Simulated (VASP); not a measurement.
A run of VASP 6.6.1 is set up as follows.

File INCAR:

```
PREC = Accurate
ENCUT = 520
EDIFF = 1E-7
ISMEAR = 0
SIGMA = 0.1
LREAL = False
LASPH = True
NELM = 100
ALGO = Normal
ISIF = 2
LWAVE = False
LCHARG = False
GGA = PE
NBANDS = 27
```

The input KPOINTS:

```
regular mesh
0
Gamma
  12 12 12
```

The input POSCAR:

```
RbTe2P3
1.0
    2.4345122719      1.4055663156      9.0653727327
   -2.4345122719      1.4055663156      9.0653727327
    0.0000000000     -2.8111326311      9.0653727327
Rb Te P
1 2 3
Direct
    0.0000000000      0.0000000000      0.0000000000
    0.5744339307      0.5744339307      0.5744339307
    0.4255660693      0.4255660693      0.4255660693
    0.0000000000      0.5000000000      0.0000000000
    0.5000000000      0.0000000000      0.0000000000
    0.0000000000      0.0000000000      0.5000000000
```

Potentials or basis: VASP PAW PBE potentials, release 64 (Rb_sv, Te, P).

Run with:

```sh
$ cat potpaw_PBE.64/Rb_sv/POTCAR potpaw_PBE.64/Te/POTCAR potpaw_PBE.64/P/POTCAR > POTCAR
$ mpirun -np 1 vasp_std > vasp.out
```

(1) Estimate the largest force.

(2) Estimate the pressure.

(3) What does it give for the band gap on the k mesh?

Results:

(1) 0.008 eV/Å.

(2) -0.1 GPa.

(3) zero (bands 18 and 19 overlap by 0.69 eV).

Caveat: spin-orbit coupling is left out, which moves the levels of the heavy elements.

Cost: the PBE single point behind this (6 atoms in its input) needed 44 min on one MPI rank of Intel Xeon 6975P-C (Granite Rapids). The host was shared with other jobs.
